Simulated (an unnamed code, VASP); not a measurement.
## Two plane-wave programs on Li3CaP

File INCAR:

```
SYSTEM = Li3CaP
ALGO = Normal ; EDIFF = 1E-7
EDIFFG = -0.01 ; ENCUT = 600
GGA = PE ; IBRION = 2
ISIF = 3 ; ISMEAR = 0
LASPH = .TRUE. ; LCHARG = .FALSE.
LREAL = .FALSE. ; LWAVE = .FALSE.
NELM = 100 ; NSW = 100
PREC = Accurate ; SIGMA = 0.1
```

File KPOINTS:

```
k-points
0
G
  6 6 6
  0 0 0
```

The input POSCAR:

```
Li3CaP
1.0
    6.3593545700      0.0000000000      0.0000000000
   -3.1796772900      5.5073626100      0.0000000000
    0.0000000000      0.0000000000      6.1912609400
Li Ca P
6 2 2
Direct
    0.0000000000      0.5000000000      0.5000000000
    0.5000000000      0.5000000000      0.5000000000
    0.5000000000      0.0000000000      0.5000000000
    0.0000000000      0.5000000000      0.0000000000
    0.5000000000      0.5000000000      0.0000000000
    0.5000000000      0.0000000000      0.0000000000
    0.0000000000      0.0000000000      0.2500000000
    0.0000000000      0.0000000000      0.7500000000
    0.3333333300      0.6666666700      0.7500000000
    0.6666666700      0.3333333300      0.2500000000
```

Input for the unnamed code:

```yaml
crystal:
  lattice:
    - [6.35935457, 0.0, 0.0]
    - [-3.17967729, 5.50736261, 0.0]
    - [0.0, 0.0, 6.19126094]
  atoms:
    - { symbol: Li, position: [0.0, 0.5, 0.5] }
    - { symbol: Li, position: [0.5, 0.5, 0.5] }
    - { symbol: Li, position: [0.5, 0.0, 0.5] }
    - { symbol: Li, position: [0.0, 0.5, 0.0] }
    - { symbol: Li, position: [0.5, 0.5, 0.0] }
    - { symbol: Li, position: [0.5, 0.0, 0.0] }
    - { symbol: Ca, position: [0.0, 0.0, 0.25] }
    - { symbol: Ca, position: [0.0, 0.0, 0.75] }
    - { symbol: P, position: [0.33333333, 0.66666667, 0.75] }
    - { symbol: P, position: [0.66666667, 0.33333333, 0.25] }
basis:
  ecutwfc: 420
kpoints:
  mp_grid: { grid: [6, 6, 6] }
hamiltonian:
  xc: pbe
scf:
  occupations: { method: gaussian, width: 0.1 }
output:
  forces: true
  stress: true
  eigenvalues: true
relax:
  adjacent_minimum: "off"
  f_tol: 0.01
  max_steps: 80
  cell: { stress_tol: 0.05 }
```

Alike in both runs: task relaxation of cell and atoms; functional PBE; k mesh 6 × 6 × 6; occupations gaussian, width 0.1 eV; no spin polarisation.

|  | VASP | unnamed code |
| --- | --- | --- |
| version | VASP 6.6.1 | unnamed code |
| potentials or method | VASP PAW PBE potentials, release 64 (Li_sv, Ca_sv, P) | scalar-relativistic, plane waves, PAW |
| plane-wave cutoff (eV) | 600 | 420 |
| valence electrons in the cell | 48 | 48 |

```tsv
	VASP	unnamed code	unnamed code less VASP
gap on the k mesh at the Fermi level, each at its own relaxed structure (eV)	none	none	-
relaxed volume (Å³/atom)	20.66	20.77	+0.113
relaxed length of the cell vector where the two differ most in proportion (Å)	7.623	7.730	+0.1070
```

A gap of «none» marks a metal or a gap that the smearing closes.

Noted on VASP's run: the cutoff is under 1.25 times that of the potentials, so the pressure is a little rough.

Time and hardware:

|  | unnamed code | VASP |
| --- | --- | --- |
| wall time | 169 s | not given |
| run on | 1 thread | 1 core |
| processor | Arm Neoverse V1 | Intel Xeon 6975P-C (Granite Rapids) |
| launch command | `dft run input.yaml --threads 1 --pin off --max-ram 2560MiB --backend cpu --events-out ev --progress --plain --runs-dir out` | `mpirun -np 1 vasp_std > vasp.out` |

Each run was timed once on a shared host, so it is rough. The unnamed code's time covers its whole relaxation, of 12 steps. The unnamed code was a development build. These times show the scale of the cost.
